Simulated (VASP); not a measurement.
Set up this calculation in VASP 6.6.1, as the native input.

- Task: single point
- Functional: PBE
- Potentials or basis: VASP PAW PBE potentials, release 64 (Ti_sv, H)
- Cutoff: 520 eV
- k mesh: 6 × 6 × 1
- Occupations: gaussian, width 0.1 eV
- Spin: no spin polarisation
- Dipole correction: yes
- Further INCAR settings: ALGO = Normal; EDIFF = 1e-07; NBANDS = 47

The structure of Ti3H lies in POSCAR:

```
Ti3H
1.0
    4.6037402164      0.0000000000      0.0000000000
   -2.3018701082      3.9869559799      0.0000000000
    0.0000000000      0.0000000000     22.4968206792
Ti H
6 2
Direct
    0.6666666667      0.3333333333      0.1778029019
    0.3333333333      0.6666666667      0.2195747837
    0.0000000000      0.0000000000      0.2613466656
    0.6666666667      0.3333333333      0.2980472718
    0.3333333333      0.6666666667      0.3304570052
    0.0000000000      0.0000000000      0.3776898434
    0.3376320199      1.0000000000      0.4545895985
    0.6623679801      1.0000000000      0.4545895985
```

These files were run (other wordings do the same):

INCAR

```
PREC     = Accurate       # precision mode
ENCUT    = 520            # plane-wave cutoff, eV
EDIFF    = 1E-7           # SCF threshold, eV
ISMEAR   = 0              # smearing method
SIGMA    = 0.1            # smearing width, eV
LREAL    = F              # projectors in reciprocal space
LASPH    = T              # aspherical terms in the spheres
NELM     = 60             # most SCF steps
ALGO     = Normal         # electronic algorithm
ISIF     = 2              # what is computed and relaxed
LWAVE    = F              # write WAVECAR
LCHARG   = F              # write CHGCAR
LDIPOL   = T            
IDIPOL   = 3            
DIPOL    = 0.5 0.5 0.322
GGA      = PE             # functional
NBANDS   = 47             # bands
```

KPOINTS

```
regular mesh
0
Gamma
  6 6 1
```

Potentials or basis: VASP PAW PBE potentials, release 64 (Ti_sv, H).

The run is started by

```sh
$ cat potpaw_PBE.64/Ti_sv/POTCAR potpaw_PBE.64/H/POTCAR > POTCAR
$ mpirun -np 1 vasp_std > vasp.out
```

Results of the run:

- Largest force: 1.168 eV/Å
- Band gap on the k mesh: zero (bands 37 and 38 overlap by 0.24 eV)

Wall time 23 min on 1 thread of Intel Xeon 8259CL (shared host), peak memory 0.58 GiB.
